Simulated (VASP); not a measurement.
# Te2Pt in VASP: single point with PBE+D3(BJ)

Aim: the single point of Te2Pt with PBE+D3(BJ).

Program: VASP 6.6.1. These are calculated values, not measurements. Logs are shortened: lines on timing, memory, paths and dates and some standing lists are left out, and cuts for length are marked.

## (1) The cell of the first run

The cell holds a slab with vacuum, 3 atoms: a = 3.974 Å, b = 3.974 Å, c = 21.660 Å, α = 90.00°, β = 90.00°, γ = 120.00°.

## (2) Single point, PBE+D3(BJ)

Input file INCAR:

```
SYSTEM = Te2Pt
PREC = Accurate
ENCUT = 400
EDIFF = 1E-6
ISMEAR = 0
SIGMA = 0.04
LREAL = .False.
LASPH = .True.
NELM = 120
ALGO = Normal
ISIF = 2
LWAVE = .False.
LCHARG = .True.
LDIPOL = .True.
IDIPOL = 3
DIPOL = 0.5 0.5 0.413
GGA = PE
IVDW = 12
LELF = .True.
LVHAR = .True.
LVACPOTAV = .True.
NBANDS = 18
GGA_COMPAT = .False.
NELMDL = -8
```

Input file KPOINTS:

```
Automatic mesh
0
Gamma
  12 12 1
  0 0 0
```

Input file POSCAR:

```
Te2Pt
1.0
    3.9737939178      0.0000000000      0.0000000000
   -1.9868969589      3.4414064822      0.0000000000
    0.0000000000      0.0000000000     21.6600000000
Te Pt
2 1
Direct
    0.3333333333      0.6666666667      0.3485007464
    0.6666666667      0.3333333333      0.4784332947
    0.0000000000      0.0000000000      0.4134540607
```

Potentials or basis: VASP PAW PBE potentials, release 64 (Te, Pt).

On the command line:

```bash
$ cat potpaw_PBE.64/Te/POTCAR potpaw_PBE.64/Pt/POTCAR > POTCAR
$ mpirun -np 1 vasp_std > vasp.out
```

OUTCAR:

```text
SYSTEM = Te2Pt
   PREC = Accurate
   ENCUT = 400
   EDIFF = 1E-6
   ISMEAR = 0
   LREAL = .False.
   LASPH = .True.
   NELM = 120
   ISIF = 2
   GGA = PE
   IVDW = 12
   NELMDL = -8
 IVDW          = 12

 ion  position               nearest neighbor table
   1  0.333  0.667  0.349-   3 2.69   3 2.69   3 2.69   2 3.63   2 3.63   2 3.63
   2  0.667  0.333  0.478-   3 2.69   3 2.69   3 2.69   1 3.63   1 3.63   1 3.63
   3  0.000  0.000  0.413-   1 2.69   1 2.69   1 2.69   2 2.69   2 2.69   2 2.69

  LATTYP: Found a hexagonal cell.
 ALAT       =     3.9737939178
 C/A-ratio  =     5.4507104415

  Lattice vectors:

 A1 = (   3.9737939178,   0.0000000000,   0.0000000000)
 A2 = (  -1.9868969589,   3.4414064822,   0.0000000000)
 A3 = (   0.0000000000,   0.0000000000,  21.6600000000)

Analysis of symmetry for initial positions (statically):
=====================================================================
 Subroutine PRICEL returns:
 Original cell was already a primitive cell.

 Routine SETGRP: Setting up the symmetry group for a
 hexagonal supercell.

 Subroutine GETGRP returns: Found  6 space group operations
 (whereof  6 operations were pure point group operations)
 out of a pool of 24 trial point group operations.

The static configuration has the point symmetry C_3v.

Analysis of symmetry for dynamics (positions and initial velocities):
=====================================================================
 Subroutine PRICEL returns:
 Original cell was already a primitive cell.

 Routine SETGRP: Setting up the symmetry group for a
 hexagonal supercell.

 Subroutine GETGRP returns: Found  6 space group operations
 (whereof  6 operations were pure point group operations)
 out of a pool of 24 trial point group operations.

The dynamic configuration has the point symmetry C_3v.

 Subroutine INISYM returns: Found  6 space group operations
 (whereof  6 operations are pure point group operations),
 and found     1 'primitive' translations

----------------------------------------------------------------------------------------

                                     Primitive cell

  volume of cell :     296.2100

  direct lattice vectors                    reciprocal lattice vectors
     3.973793918  0.000000000  0.000000000     0.251648682  0.145289434  0.000000000
    -1.986896959  3.441406482  0.000000000     0.000000000  0.290578868  0.000000000
     0.000000000  0.000000000 21.660000000     0.000000000  0.000000000  0.046168052

  length of vectors
     3.973793918  3.973793918 21.660000000     0.290578868  0.290578868  0.046168052

  position of ions in fractional coordinates (direct lattice)
     0.333333333  0.666666667  0.348500746
[... 83 lines left out ...]
   TEBEG  =    0.0;   TEEND  =   0.0 temperature during run
   PSTRESS=    0.0 pullay stress
   NELECT =      22.0000    total number of electrons
   NUPDOWN=      -1.0000    fix difference up-down
   EMIN   =  10.00;   EMAX   =-10.00  energy-range for DOS
   EFERMI =   0.00;   METHOD = LEGACY
   ISMEAR =     0;   SIGMA  =   0.04  broadening in eV -4-tet -1-fermi 0-gaus
   EFERMI_NEDOS =   21; number of points for ismear=-14 and -15
   IALGO  =     38    algorithm
   IMIX   =      4    mixing-type and parameters
     AMIX     =   0.40;   BMIX     =  1.00
     AMIX_MAG =   1.60;   BMIX_MAG =  1.00
  volume/ion in A,a.u.               =      98.74       666.31
  Fermi-wavevector in a.u.,A,eV,Ry     =   0.688149  1.300413  6.443026  0.473549
  Thomas-Fermi vector in A             =   1.768867
   LORBIT       =      0    0 simple, 1 ext, 2 COOP (PROOUT), +10 PAW based schemes
   GGA     = PE    functional components
   LHFCALC =     F    Hartree Fock is set to
   AEXX    =    0.0000 exact exchange contribution
   IVDW    =    12    specifies the selected vdW correction
   LEPSILON=     F    determine dielectric tensor
   LRPA    =     F    only Hartree local field effects (RPA)
 non-spin polarized calculation
 Gauss-broadening in eV      SIGMA  =   0.04
  energy-cutoff  :      400.00
  volume of cell :      296.21
 maximum number of plane-waves:      5459
 NGX is ok and might be reduce to    28
   NGX = 13   NGY = 13   NGZ = 71

 dipolmoment           0.000000      0.000000      0.000003 electrons x Angstroem

 number of electron      22.0000000 magnetization

 dipolmoment           0.000000      0.000000     -0.000012 electrons x Angstroem

 Free energy of the ion-electron system (eV)
  ---------------------------------------------------
  ext. energy  EPLUGINS =         0.00000000
  ---------------------------------------------------
  free energy    TOTEN  =       -13.47749841 eV

  energy without entropy =      -13.47749841  energy(sigma->0) =      -13.47749841

 E-fermi :  -1.2707     XC(G=0):  -3.2739

 val. band max:       -1.4644148380   @ k =   0.0000   0.0000   0.0000
 cond. band min:      -0.8020567036   @ k =   0.2500   0.2500   0.0000
 fundamental gap:      0.6623581344
 Fermi energy:        -1.2707357423

 k-point     1 :       0.0000    0.0000    0.0000
  band No.  band energies     occupation
      1     -14.4273      2.00000
      2     -12.4678      2.00000
      3      -6.6995      2.00000
      4      -6.6128      2.00000
      5      -6.6128      2.00000
      6      -4.8945      2.00000
[... 376 lines left out ...]
      5      -6.5466      2.00000
      6      -5.2315      2.00000
[... 10 lines left out ...]
     17       5.6557      0.00000
     18       6.0266      0.00000

------------------------ aborting loop because EDIFF is reached ----------------------------------------

 Edisp (eV)   -1.03769

 E8    (eV) :    -0.5064

  FORCE on cell =-STRESS in cart. coord.  units (eV):
  Direction    XX          YY          ZZ          XY          YZ          ZX
  --------------------------------------------------------------------------------------
  -------------------------------------------------------------------------------------
  Total      -0.08997    -0.08997    -0.05330     0.00000     0.00000    -0.00000
  in kB      -0.48664    -0.48664    -0.28830     0.00000     0.00000    -0.00000
  external pressure =       -0.42 kB  Pullay stress =        0.00 kB

 VOLUME and BASIS-vectors are now :
 -----------------------------------------------------------------------------
  energy-cutoff  :      400.00
  volume of cell :      296.21
      direct lattice vectors                 reciprocal lattice vectors
     3.973793918  0.000000000  0.000000000     0.251648682  0.145289434  0.000000000
    -1.986896959  3.441406482  0.000000000     0.000000000  0.290578868  0.000000000
     0.000000000  0.000000000 21.660000000     0.000000000  0.000000000  0.046168052

 POSITION                                       TOTAL-FORCE (eV/Angst)
 -----------------------------------------------------------------------------------
     -0.00000      2.29427      7.54853        -0.000000     -0.000000      0.007856
      1.98690      1.14714     10.36287         0.000000      0.000000     -0.011473
      0.00000      0.00000      8.95541        -0.000000      0.000000      0.003617
 -----------------------------------------------------------------------------------
    total drift:                               -0.000000      0.000000     -0.000002

  FREE ENERGIE OF THE ION-ELECTRON SYSTEM (eV)
  ---------------------------------------------------
  free  energy   TOTEN  =       -14.5151898233 eV

  energy  without entropy=      -14.5151898233  energy(sigma->0) =      -14.51518982

 vacuum level on the upper side and lower side of the slab         3.211         3.211
```

OSZICAR:

```text
N       E                     dE             d eps       ncg     rms          rms(c)
DAV:   1     0.135433373540E+03    0.13543E+03   -0.61847E+03   684   0.716E+02
DAV:   2    -0.718444926530E+00   -0.13615E+03   -0.12949E+03   970   0.142E+02
DAV:   3    -0.136961760999E+02   -0.12978E+02   -0.12873E+02   852   0.523E+01
[... 17 lines left out ...]
DAV:  21    -0.134774846466E+02   -0.13785E-04   -0.16790E-06   682   0.705E-03    0.801E-03
DAV:  22    -0.134774904645E+02   -0.58180E-05   -0.34281E-07   700   0.352E-03    0.618E-03
DAV:  23    -0.134774964508E+02   -0.59863E-05   -0.17019E-07   686   0.125E-03    0.109E-03
DAV:  24    -0.134774977761E+02   -0.13252E-05   -0.47896E-08   742   0.904E-04    0.100E-03
DAV:  25    -0.134774984097E+02   -0.63364E-06   -0.38719E-08   682   0.124E-03
   1 F= -.14515190E+02 E0= -.14515190E+02  d E =-.206171E-13
```

stdout:

```text
POSCAR found type information on POSCAR TePt
 POSCAR found :  2 types and       3 ions
 scaLAPACK will be used
 LDA part: xc-table for (Slater+PW92), standard interpolation
 POSCAR, INCAR and KPOINTS ok, starting setup
 FFT: planning ... GRIDC
 FFT: planning ... GRID_SOFT
 FFT: planning ... GRID
 WAVECAR not read
 entering main loop
 -----------------------------------------------------------------------------
|                                                                             |
|           W    W    AA    RRRRR   N    N  II  N    N   GGGG   !!!           |
|           W    W   A  A   R    R  NN   N  II  NN   N  G    G  !!!           |
|           W    W  A    A  R    R  N N  N  II  N N  N  G       !!!           |
|           W WW W  AAAAAA  RRRRR   N  N N  II  N  N N  G  GGG   !            |
|           WW  WW  A    A  R   R   N   NN  II  N   NN  G    G                |
|           W    W  A    A  R    R  N    N  II  N    N   GGGG   !!!           |
|                                                                             |
|     Did not find any points to average over, which means that no vacuum     |
|     field-free region was found. Please increase the size of  your cell     |
|     in the dimension of the dipole correction to obtain accurate            |
|     workfunction values.                                                    |
|                                                                             |
 -----------------------------------------------------------------------------
```

Run time: 3 min. Hardware: 1 thread of Intel Xeon 8481C, shared host; peak memory 0.36 GiB.

Results:

| Item | Value |
| --- | --- |
| Free energy | -14.5152 eV |
| Largest force | 0.011 eV/Å |
| Band gap on the k mesh | 0.66 eV (least direct gap 1.24 eV) |
| Dispersion energy per atom | -0.346 eV |

Forces in eV/Å, atoms in the order of the input:
```
Te   0.000  0.000  0.008
Te   0.000  0.000 -0.011
Pt   0.000  0.000  0.004
```

Levels at points of the mesh, in eV from the valence-band top:
```
           k point  band 7  band 8  band 9  band 10  band 11  band 12  band 13  band 14  band 15  band 16
(0.00, 0.00, 0.00)   -3.43   -2.04   -0.80     0.00     0.00     2.35     2.35     3.75     4.03     4.56
(0.50, 0.00, 0.00)   -3.05   -2.98   -2.67    -2.07    -1.76     1.62     2.03     3.11     4.92     5.83
```

Caveat: spin-orbit coupling is left out, which moves the levels of the heavy elements.
